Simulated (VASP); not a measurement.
# AcCuO3 (Pm-3m) in VASP: further runs, part 3 of 3

VASP 6.6.1. Earlier steps stand in the parts before.

**4. Single point, LDA, collinear spin**

This run uses another cell than the first one, of 11.42 Å³/atom.

Input file INCAR:

```
SYSTEM = AcCuO3
PREC = Accurate ; ENCUT = 520
EDIFF = 1E-6 ; ISMEAR = 0
SIGMA = 0.05 ; LREAL = .FALSE.
LASPH = .TRUE. ; NELM = 150
ALGO = Normal ; ISIF = 2
LWAVE = .FALSE. ; LCHARG = .TRUE.
ISPIN = 2 ; MAGMOM = 0 0.2 0.07 0.07 0.07
LORBIT = 11 ; LMAXMIX = 6
GGA = CA ; LELF = .TRUE.
LVHAR = .TRUE. ; NBANDS = 32
```

Input file KPOINTS:

```
regular mesh
0
G
  5 5 5
  0 0 0
```

Input file POSCAR:

```
AcCuO3
1.0
    3.8505772130      0.0000000000      0.0000000000
    0.0000000000      3.8505772130      0.0000000000
    0.0000000000      0.0000000000      3.8505772130
Ac Cu O
1 1 3
Direct
    0.0000000000      0.0000000000      0.0000000000
    0.5000000000      0.5000000000      0.5000000000
    0.5000000000      0.5000000000      0.0000000000
    0.5000000000      0.0000000000      0.5000000000
    0.0000000000      0.5000000000      0.5000000000
```

Potentials or basis: VASP PAW LDA potentials, release 64 (Ac, Cu, O).

Command:

```sh
$ cat potpaw_LDA.64/Ac/POTCAR potpaw_LDA.64/Cu/POTCAR potpaw_LDA.64/O/POTCAR > POTCAR
$ mpirun -np 1 vasp_std > vasp.out
```

OUTCAR:

```text
SYSTEM = AcCuO3
   PREC = Accurate
   ENCUT = 520
   EDIFF = 1E-6
   ISMEAR = 0
   LREAL = .FALSE.
   LASPH = .TRUE.
   NELM = 150
   ISIF = 2
   ISPIN = 2
   LORBIT = 11
   GGA = CA

 ion  position               nearest neighbor table
   1  0.000  0.000  0.000-   3 2.72   4 2.72   5 2.72   4 2.72   5 2.72   3 2.72   5 2.72   5 2.72
                             3 2.72   4 2.72   4 2.72   3 2.72
   2  0.500  0.500  0.500-   3 1.93   4 1.93   5 1.93   3 1.93   4 1.93   5 1.93
   3  0.500  0.500  0.000-   2 1.93   2 1.93   1 2.72   1 2.72   1 2.72   1 2.72
   4  0.500  0.000  0.500-   2 1.93   2 1.93   1 2.72   1 2.72   1 2.72   1 2.72
   5  0.000  0.500  0.500-   2 1.93   2 1.93   1 2.72   1 2.72   1 2.72   1 2.72

  LATTYP: Found a simple cubic cell.
 ALAT       =     3.8505772130

  Lattice vectors:

 A1 = (   3.8505772130,   0.0000000000,   0.0000000000)
 A2 = (   0.0000000000,   3.8505772130,   0.0000000000)
 A3 = (   0.0000000000,   0.0000000000,   3.8505772130)

Analysis of symmetry for initial positions (statically):
=====================================================================
 Subroutine PRICEL returns:
 Original cell was already a primitive cell.

 Routine SETGRP: Setting up the symmetry group for a
 simple cubic supercell.

 Subroutine GETGRP returns: Found 48 space group operations
 (whereof 48 operations were pure point group operations)
 out of a pool of 48 trial point group operations.

The static configuration has the point symmetry O_h .

Analysis of symmetry for dynamics (positions and initial velocities):
=====================================================================
 Subroutine PRICEL returns:
 Original cell was already a primitive cell.

 Routine SETGRP: Setting up the symmetry group for a
 simple cubic supercell.

 Subroutine GETGRP returns: Found 48 space group operations
 (whereof 48 operations were pure point group operations)
[... 163 lines left out ...]
 Fermi energy:         7.0044923154

 spin component 1

 k-point     1 :       0.0000    0.0000    0.0000
  band No.  band energies     occupation
      1     -25.6428      1.00000
      2     -11.3646      1.00000
      3      -9.6988      1.00000
      4      -9.6988      1.00000
      5      -5.5219      1.00000
      6      -5.5219      1.00000
[... 339 lines left out ...]
     31      16.0698      0.00000
     32      17.1104      0.00000
 Fermi energy:         7.0044923154

 spin component 2

 k-point     1 :       0.0000    0.0000    0.0000
  band No.  band energies     occupation
      1     -25.6428      1.00000
      2     -11.3640      1.00000
      3      -9.6980      1.00000
      4      -9.6980      1.00000
      5      -5.5219      1.00000
      6      -5.5219      1.00000
[... 339 lines left out ...]
     31      16.0698      0.00000
     32      17.1104      0.00000

------------------------ aborting loop because EDIFF is reached ----------------------------------------

  FORCE on cell =-STRESS in cart. coord.  units (eV):
  Direction    XX          YY          ZZ          XY          YZ          ZX
  --------------------------------------------------------------------------------------
  -------------------------------------------------------------------------------------
  Total        0.3123347      0.3123347      0.3123347      0.0000000      0.0000000      0.0000000
  in kB        8.7650282      8.7650282      8.7650282      0.0000000      0.0000000      0.0000000
  external PRESSURE =       8.7650282 kB  Pullay stress =       0.0000000 kB

 VOLUME and BASIS-vectors are now :
 -----------------------------------------------------------------------------
  energy-cutoff  :      520.00
  volume of cell :       57.09
      direct lattice vectors                 reciprocal lattice vectors
     3.850577213  0.000000000  0.000000000     0.259701324  0.000000000  0.000000000
     0.000000000  3.850577213  0.000000000     0.000000000  0.259701324  0.000000000
     0.000000000  0.000000000  3.850577213     0.000000000  0.000000000  0.259701324

 POSITION                                       TOTAL-FORCE (eV/Angst)
 -----------------------------------------------------------------------------------
      0.00000      0.00000      0.00000         0.000000      0.000000      0.000000
      1.92529      1.92529      1.92529         0.000000      0.000000      0.000000
      1.92529      1.92529      0.00000         0.000000      0.000000      0.000000
      1.92529      0.00000      1.92529         0.000000      0.000000      0.000000
      0.00000      1.92529      1.92529         0.000000      0.000000      0.000000
 -----------------------------------------------------------------------------------
    total drift:                                0.000000      0.000000     -0.000000

  FREE ENERGIE OF THE ION-ELECTRON SYSTEM (eV)
  ---------------------------------------------------
  free  energy   TOTEN  =       -37.1847760471 eV

  energy  without entropy=      -37.1759886090  energy(sigma->0) =      -37.18038233

 total charge

# of ion       s       p       d       f       tot
--------------------------------------------------
    1        2.043   5.618   0.477   0.189   8.327
    2        0.424   0.586   9.059   0.000  10.068
    3        1.557   3.419   0.000   0.000   4.975
    4        1.557   3.419   0.000   0.000   4.975
    5        1.557   3.419   0.000   0.000   4.975
--------------------------------------------------
tot          7.136  16.460   9.535   0.189  33.320

 magnetization (x)

# of ion       s       p       d       f       tot
--------------------------------------------------
    1       -0.000   0.000  -0.000  -0.000  -0.000
    2        0.000   0.000   0.002   0.000   0.002
    3        0.000   0.001   0.000   0.000   0.001
    4        0.000   0.001   0.000   0.000   0.001
    5        0.000   0.001   0.000   0.000   0.001
--------------------------------------------------
tot          0.000   0.002   0.002  -0.000   0.004
```

OSZICAR:

```text
N       E                     dE             d eps       ncg     rms          rms(c)
DAV:   1     0.404564722568E+03    0.40456E+03   -0.17932E+04  1328   0.152E+03
DAV:   2     0.100904515372E+02   -0.39447E+03   -0.35860E+03  1352   0.373E+02
DAV:   3    -0.434222223490E+02   -0.53513E+02   -0.51725E+02  1720   0.142E+02
DAV:   4    -0.462600575540E+02   -0.28378E+01   -0.28171E+01  2160   0.317E+01
DAV:   5    -0.463641204342E+02   -0.10406E+00   -0.10399E+00  1664   0.488E+00    0.270E+01
DAV:   6    -0.429244600444E+02    0.34397E+01   -0.74524E+01  1808   0.141E+02    0.200E+01
DAV:   7    -0.371338959259E+02    0.57906E+01   -0.22540E+01  1712   0.104E+02    0.118E+01
DAV:   8    -0.372175916677E+02   -0.83696E-01   -0.25455E+00  1872   0.109E+01    0.601E+00
DAV:   9    -0.371869241901E+02    0.30667E-01   -0.99916E-02  2032   0.352E+00    0.756E-01
DAV:  10    -0.371857516959E+02    0.11725E-02   -0.18709E-02  1968   0.144E+00    0.465E-01
DAV:  11    -0.371868172821E+02   -0.10656E-02   -0.58778E-04  2016   0.300E-01    0.498E-01
DAV:  12    -0.371858610805E+02    0.95620E-03   -0.26703E-04  1832   0.277E-01    0.430E-01
DAV:  13    -0.371864193784E+02   -0.55830E-03   -0.46017E-03  1864   0.104E+00    0.464E-01
DAV:  14    -0.371847786306E+02    0.16407E-02   -0.14877E-03  1952   0.558E-01    0.391E-02
DAV:  15    -0.371847793952E+02   -0.76460E-06   -0.56014E-05  1880   0.136E-01    0.282E-02
DAV:  16    -0.371847757743E+02    0.36209E-05   -0.67425E-06  1800   0.282E-02    0.698E-03
DAV:  17    -0.371847760471E+02   -0.27282E-06   -0.39682E-07   904   0.641E-03
   1 F= -.37184776E+02 E0= -.37180382E+02  d E =-.878744E-02  mag=    -0.0005
```

stdout:

```text
POSCAR found type information on POSCAR AcCuO
 POSCAR found :  3 types and       5 ions
 scaLAPACK will be used
 LDA part: xc-table for (Slater(with rela. corr.)+CA(PZ))
 , standard interpolation
 POSCAR, INCAR and KPOINTS ok, starting setup
 FFT: planning ... GRIDC
 FFT: planning ... GRID_SOFT
 FFT: planning ... GRID
 WAVECAR not read
 entering main loop
```

It took 90 s on 1 thread of AMD EPYC 7R43 (Zen 3), shared host; peak memory 0.15 GiB.

What came out:

| Item | Value |
| --- | --- |
| Free energy | -37.1848 eV |
| Pressure | 0.9 GPa |
| Band gap on the k mesh | zero (filled and empty bands overlap) |
| Net moment | 0.00 μB per cell |
| Valence electrons inside the program's atomic spheres | Ac 8.33; Cu 10.07; O 4.97 |

Levels at points of the mesh, in eV from the Fermi level:
Spin up:
```csv
k point,band 16,band 17,band 18,band 19,band 20,band 21,band 22,band 23,band 24,band 25
"(0.00, 0.00, 0.00)",-2.30,-2.30,-2.30,-0.82,-0.82,-0.82,3.41,3.41,5.88,7.20
```
Spin down:
```csv
k point,band 16,band 17,band 18,band 19,band 20,band 21,band 22,band 23,band 24,band 25
"(0.00, 0.00, 0.00)",-2.30,-2.30,-2.30,-0.82,-0.82,-0.82,3.41,3.41,5.88,7.20
```

Caveat: spin-orbit coupling is left out, which moves the levels of the heavy elements; semilocal functionals often make such compounds metallic where correlation or magnetic order opens a gap, which also shifts bond lengths. With open d or f shells a metallic result of LDA can be an artefact of self-interaction; +U or a hybrid may open a gap.

**5. Single point, LDA, collinear spin**

This run uses another cell than the first one, of 11.42 Å³/atom.

Input file INCAR:

```
SYSTEM = AcCuO3
PREC = Accurate
ENCUT = 520
EDIFF = 1E-7
ISMEAR = 0
SIGMA = 0.05
LREAL = .FALSE.
LASPH = .TRUE.
NELM = 150
ALGO = Normal
ISIF = 2
LWAVE = .FALSE.
LCHARG = .FALSE.
ISPIN = 2
MAGMOM = 0 2 0 0 0
LORBIT = 11
LMAXMIX = 6
NBANDS = 32
```

Input file KPOINTS:

```
Automatic mesh
0
G
  5 5 5
  0 0 0
```

POSCAR is that of step 4.

Command:

```sh
$ cat potpaw_LDA.64/Ac/POTCAR potpaw_LDA.64/Cu/POTCAR potpaw_LDA.64/O/POTCAR > POTCAR
$ mpirun -np 1 vasp_std > vasp.out
```

Run time: 59 s. Hardware: 1 thread of AMD EPYC 7R43 (Zen 3), shared host; peak memory 0.15 GiB.

Results (log left out):

- Free energy: -37.1912 eV
- Pressure: 0.9 GPa
- Net moment: 0.40 μB per cell
- Site moments: Ac -0.00; Cu +0.18; O +0.07 μB
- Valence electrons inside the program's atomic spheres: Ac 8.33; Cu 10.07; O 4.97

Levels at points of the mesh, in eV from the Fermi level:
Spin up:
| k point | band 16 | band 17 | band 18 | band 19 | band 20 | band 21 | band 22 | band 23 | band 24 | band 25 |
| --- | --- | --- | --- | --- | --- | --- | --- | --- | --- | --- |
| (0.00, 0.00, 0.00) | -2.35 | -2.35 | -2.35 | -0.89 | -0.89 | -0.89 | 3.40 | 3.40 | 5.84 | 7.19 |
Spin down:
```csv
k point,band 16,band 17,band 18,band 19,band 20,band 21,band 22,band 23,band 24,band 25
"(0.00, 0.00, 0.00)",-2.27,-2.27,-2.27,-0.78,-0.78,-0.78,3.40,3.40,5.89,7.19
```

Caveat: a moment this small can come from the mesh or the smearing; spin-orbit coupling is left out, which moves the levels of the heavy elements; semilocal functionals often make such compounds metallic where correlation or magnetic order opens a gap, which also shifts bond lengths. With open d or f shells a metallic result of LDA can be an artefact of self-interaction; +U or a hybrid may open a gap.
